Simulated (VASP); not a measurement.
Runs of VASP 6.6.1 on Sc2Mo. The structure is that of space group Fm-3m (No. 225), or close to it. The cells are those of the table. The cell was generated, and may not be a known phase.

| task | spin | cell | k mesh | cutoff (eV) | gap on the mesh (eV) | pressure (GPa) |
| --- | --- | --- | --- | --- | --- | --- |
| single point | off | a = 4.594 Å, angles 60.0°, 3 atoms | 12 × 12 × 12 | 520 | none | 0.2 |
| single point | collinear | a = 4.586 Å, angles 60.0°, 3 atoms | 4 × 4 × 4 | 520 | none | 0.1 |
| single point | off | a = 4.586 Å, angles 60.0°, 3 atoms | 4 × 4 × 4 | 520 | none | 0.1 |
| single point | off | a = 5.444 Å, angles 60.0°, 3 atoms | 4 × 4 × 4 | 520 | none | (a) |
| relaxation of cell and atoms | off | relaxed from a = 5.444 Å, angles 60.0°, 3 atoms | 4 × 4 × 4 | 600 | none | -0.1 |

Alike in all rows: level PBE; potentials or basis VASP PAW PBE potentials, release 64 (Sc_sv, Mo_sv); smearing gaussian 0.1 eV.

Estimate the missing entries.

(a) -13.5.

Caveats: some runs use coarse meshes; the cell stands under tension (at least some runs).

A k mesh can miss the band edges, and the runs leave out spin-orbit coupling on Mo.

A gap of «none» marks levels without a gap at the run's occupations.

Wall-clock times with 3 atoms in the input: PBE single point (4 runs), 22 s to 2.2 min each on one MPI rank of Intel Xeon 8481C; PBE cell relaxation, 88 s on one MPI rank of AMD EPYC 7R13 (Zen 3). Launch command: `mpirun -np 1 vasp_std > vasp.out`. The times give a sense of scale, and aren't a controlled comparison. The hosts were shared with other jobs.
